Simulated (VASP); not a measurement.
Write the native input for VASP 6.6.1 that does the following.

```
Task                   : relaxation of cell and atoms
Functional             : BLYP
Dispersion             : D3(BJ)
Potentials or basis    : VASP PAW PBE potentials, release 64 (Zn)
Cutoff                 : 500 eV
k mesh                 : 10 × 10 × 10
Occupations            : fermi-dirac, width 0.1 eV
Spin                   : no spin polarisation
Dipole correction      : no
Further INCAR settings : ALGO = Normal; EDIFF = 1e-07; IBRION = 2; EDIFFG = -0.005; NSW = 100; ISIF = 3
```

The structure of Zn lies in POSCAR:

```
Zn
1.0
   -1.5690370000      1.5690370000      1.5690370000
    1.5690370000     -1.5690370000      1.5690370000
    1.5690370000      1.5690370000     -1.5690370000
Zn
1
Direct
    0.0000000000      0.0000000000      0.0000000000
```

This isn't the form of Zn at room conditions, which is hcp.

These files were run (other wordings do the same):

INCAR

```
PREC = Accurate ; ENCUT = 500
EDIFF = 1E-7 ; ISMEAR = -1
SIGMA = 0.1 ; LREAL = False
LASPH = True ; NELM = 120
ALGO = Normal ; ISIF = 3
LWAVE = False ; LCHARG = False
GGA = B5 ; ALDAX = 1.0
AGGAX = 1.0 ; AGGAC = 1.0
ALDAC = 0.0 ; IVDW = 12
VDW_S6 = 1.0 ; VDW_S8 = 2.6996
VDW_A1 = 0.4298 ; VDW_A2 = 4.2359
IBRION = 2 ; NSW = 100
EDIFFG = -0.005 ; GGA_COMPAT = False
NELMIN = 4
```

KPOINTS

```
regular mesh
0
Gamma
  10 10 10
```

Potentials or basis: VASP PAW PBE potentials, release 64 (Zn).

Run with:

```sh
$ cat potpaw_PBE.64/Zn/POTCAR > POTCAR
$ mpirun -np 1 vasp_std > vasp.out
```

Results of the run:

```json
{
 "Relaxed volume": "14.64 Å³/atom",
 "Relaxed cell": "a = 2.669 Å, b = 2.669 Å, c = 2.669 Å, α = 109.47°, β = 109.47°, γ = 109.47°",
 "Space group after relaxing (to 0.1 Å)": "Im-3m (No. 229)",
 "Energy gained by relaxing": "8.7 meV/atom",
 "Ionic steps": "3",
 "Pressure after relaxing": "0.0 GPa",
 "Band gap on the k mesh": "zero (bands 6 and 7 overlap by 5.25 eV)",
 "Dispersion energy per atom": "-0.935 eV"
}
```

Caveat: the PAW data sets were made with another functional, which shifts forces and pressure a little.

Run time: 26 s on 1 thread of Intel(R) Xeon(R) Processor (Emerald Rapids), with other jobs on the host, peak memory 0.13 GiB.
